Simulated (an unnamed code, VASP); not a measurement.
## Zr2Si4GePd in VASP and in the unnamed code

```xyz
8
Lattice="-3.7927 3.7927 2.6767 3.7927 -3.7927 2.6767 3.7927 3.7927 -2.6767" Properties=species:S:1:pos:R:3 pbc="T T T"
Zr    0.0000    3.7927    0.0000
Zr    3.7927    0.0000    0.0000
Si    2.0330    2.0330    2.6767
Si    1.7598    1.7598    0.0000
Si   -2.0330    2.0330    2.6767
Si    2.0330   -2.0330    2.6767
Ge    0.0000    0.0000    2.6767
Pd    0.0000    0.0000    0.0000
```

Alike in both runs: functional PBE; k mesh 4 × 4 × 4; occupations gaussian, width 0.2 eV; no spin polarisation.

The unnamed code relaxed the structure, and its values are those at the end. VASP's run is a single point on that final structure, the one shown.

|  | VASP | unnamed code |
| --- | --- | --- |
| version | VASP 6.6.1 | unnamed code |
| potentials or method | VASP PAW PBE potentials, release 64 (Zr_sv, Si, Ge_d, Pd) | scalar-relativistic, plane waves, PAW |
| plane-wave cutoff (eV) | 500 | 420 |
| valence electrons in the cell | 64 | 72 |

```tsv
	VASP	unnamed code	unnamed code less VASP
gap on the k mesh at the Fermi level (eV)	none	none	-
pressure (GPa)	0.3	0.3	-0.02
```

A gap of «none» marks a metal or a gap that the smearing closes. VASP's potentials hold 64 valence electrons a cell and the unnamed code's 72, so a difference there can come from the potentials and not from the codes.

How long it took:

- unnamed code: 77 s of wall time on 1 thread of an Intel Xeon Platinum 8488C (Sapphire Rapids), started by `dft run input.yaml --threads 1 --pin off --max-ram 2560MiB --backend cpu --events-out ev --progress --plain --runs-dir out`.

Each run was timed once on a shared host, so it is rough. The unnamed code's time covers its whole relaxation, of 15 steps. The unnamed code was a development build. These times show the scale of the cost.
